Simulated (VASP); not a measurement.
Wanted: the native input for a VASP 6.6.1 run.

```
Task                   : electric field gradients
Functional             : PBE
Potentials or basis    : VASP PAW PBE potentials, release 64 (Pb_d)
Cutoff                 : 520 eV
k mesh                 : 13 × 13 × 13
Occupations            : fermi-dirac, width 0.05 eV
Spin                   : no spin polarisation
Dipole correction      : no
Further INCAR settings : ALGO = Normal; EDIFF = 1e-08; NBANDS = 13
```

The structure of Pb lies in POSCAR:

```
Pb
1.0
    0.0000000000      2.5204769711      2.5204769711
    2.5204769711      0.0000000000      2.5204769711
    2.5204769711      2.5204769711      0.0000000000
Pb
1
Direct
    0.0000000000      0.0000000000      0.0000000000
```

These files were run (other wordings do the same):

INCAR

```
SYSTEM = Pb
  PREC = Accurate
  ENCUT = 520
  EDIFF = 1E-8
  ISMEAR = -1
  SIGMA = 0.05
  LREAL = .False.
  LASPH = .True.
  NELM = 100
  ALGO = Normal
  ISIF = 2
  LWAVE = .False.
  LCHARG = .False.
  GGA = PE
  LEFG = .True.
  NBANDS = 13
```

KPOINTS

```
regular mesh
0
Gamma
  13 13 13
  0 0 0
```

Potentials or basis: VASP PAW PBE potentials, release 64 (Pb_d).

Command:

```bash
$ cat potpaw_PBE.64/Pb_d/POTCAR > POTCAR
$ mpirun -np 1 vasp_std > vasp.out
```

Results of the run:

```
Pressure                                : -0.1 GPa
Band gap on the k mesh                  : zero (bands 7 and 8 overlap by 8.55 eV)
Largest electric field gradient by atom : under 0.05 V/Å² on every atom
```

Caveat: spin-orbit coupling is left out, which moves the levels of the heavy elements.

It took 16 s on 1 thread of Intel(R) Xeon(R) 6975P-C (Granite Rapids), with other jobs on the host, peak memory 0.17 GiB.
